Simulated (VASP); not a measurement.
Wanted: the native input for a VASP 6.6.1 run.

```
Task                   : single point
Functional             : PBE
Dispersion             : D3(BJ)
Potentials or basis    : VASP PAW PBE potentials, release 64 (Ta_pv, N)
Cutoff                 : 520 eV
k mesh                 : 2 × 2 × 2
Occupations            : fermi-dirac, width 0.05 eV
Spin                   : no spin polarisation
Dipole correction      : no
Further INCAR settings : LREAL = Auto; ALGO = Normal; EDIFF = 1e-06; NBANDS = 104
```

The structure of Ta16N (a cell with a defect) lies in POSCAR:

```
Ta16N
1.0
    6.6200000000      0.0000000000      0.0000000000
    0.0000000000      6.6200000000      0.0000000000
    0.0000000000      0.0000000000      6.6200000000
Ta N
16 1
Direct
    0.0070086183      0.0412785043      0.0002831785
    0.5070624867      0.0018648852      0.0004158490
    0.0069590796      0.4581477158      0.0003617569
    0.0069445624      0.0018831231      0.5002560843
    0.2656742274      0.2496786545      0.2590215204
    0.5070475617      0.4974619805      0.0003917995
    0.5069020344     -0.0070551548      0.5003826017
    0.7481653977      0.2496938391      0.2591638593
    0.0069668077      0.4974416375      0.5002669861
    0.2511323640      0.7496912589      0.2445990237
    0.2654538253      0.2496712518      0.7418611399
    0.5069172425      0.5064456167      0.5003645975
    0.7628616607      0.7496936347      0.2446401324
    0.7482226905      0.2496785919      0.7416017228
    0.2512087160      0.7496893088      0.7561811703
    0.7628172152      0.7496821571      0.7561843412
    0.0071682100      0.7497166948      0.0003746364
```

One way to write it, as run:

INCAR

```
SYSTEM = Ta16N
PREC = Accurate
ENCUT = 520
EDIFF = 1E-6
ISMEAR = -1
SIGMA = 0.05
LREAL = Auto
LASPH = .True.
NELM = 80
ALGO = Normal
ISIF = 2
LWAVE = .False.
LCHARG = .False.
GGA = PE
IVDW = 12
NBANDS = 104
```

KPOINTS

```
Automatic mesh
0
Gamma
  2 2 2
  0 0 0
```

Potentials or basis: VASP PAW PBE potentials, release 64 (Ta_pv, N).

Launch:

```sh
$ cat potpaw_PBE.64/Ta_pv/POTCAR potpaw_PBE.64/N/POTCAR > POTCAR
$ mpirun -np 1 vasp_std > vasp.out
```

Results of the run:

* Pressure: -0.2 GPa
* Largest force: 0.115 eV/Å
* Band gap on the k mesh: zero (an odd number of electrons rules out a gap without spin polarisation)
* Dispersion energy per atom: -0.643 eV

Caveat: the k points lie up to 0.47 Å⁻¹ apart, too coarse for converged energies and pressures of a metal; spin-orbit coupling is left out, which moves the levels of the heavy elements.

Run time: 5.2 min on 1 thread of Intel(R) Xeon(R) 6975P-C (Granite Rapids), on a shared host, peak memory 0.44 GiB.
